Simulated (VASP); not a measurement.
# Hg: electric field gradients with LDA

Crystal: Hg.

```
CELL_PARAMETERS angstrom
1.75277 1.01196 2.26340
-1.75277 1.01196 2.26340
0.00000 -2.02392 2.26340
ATOMIC_POSITIONS crystal
Hg 0.00000 0.00000 0.00000
```

```
Program                : VASP 6.6.1
Task                   : electric field gradients
Functional             : LDA
Potentials or basis    : VASP PAW LDA potentials, release 64 (Hg)
Cutoff                 : 400 eV
k mesh                 : 12 × 12 × 12
Occupations            : fermi-dirac, width 0.03 eV
Spin                   : no spin polarisation
Dipole correction      : no
Further INCAR settings : ALGO = Normal; EDIFF = 1e-08; NBANDS = 12
```

```json
{
  "Pressure": "-2.6 GPa",
  "Band gap on the k mesh": "zero (bands 6 and 7 overlap by 2.94 eV)",
  "Largest electric field gradient by atom": "Hg -135.6 V/Å²"
}
```

Stress tensor (GPa, compression positive):
```
-2.06  0.00  0.00
 0.00 -2.06  0.00
 0.00  0.00 -3.78
```

Levels at points of the mesh, in eV from the Fermi level:
```csv
k point,band 2,band 3,band 4,band 5,band 6,band 7,band 8,band 9,band 10,band 11
"(0.00, 0.00, 0.00)",-7.48,-7.48,-6.25,-6.09,-6.09,12.18,12.44,12.44,16.90,18.10
"(0.50, 0.00, 0.00)",-7.50,-6.26,-6.14,-5.77,-2.16,-1.81,12.29,12.44,17.02,17.26
"(0.50, 0.50, 0.00)",-7.75,-6.00,-5.82,-5.34,0.00,0.71,4.73,9.88,10.00,15.25
"(0.50, 0.50, 0.50)",-7.10,-7.10,-5.43,-5.43,-0.05,1.21,9.21,9.21,11.10,14.72
```

Electric field gradients, principal values (V/Å²):
| atom | least | middle | greatest (by size) |
| --- | --- | --- | --- |
| 1 Hg | 67.822 | 67.822 | -135.644 |

Wall time 37 s on 1 thread of Intel Xeon 8259CL (shared host), peak memory 0.14 GiB.

Caveat: without QUAD_EFG the Cq values of the log hold for a quadrupole moment of 1 mb, not for the nuclei; spin-orbit coupling is left out, which moves the levels of the heavy elements.
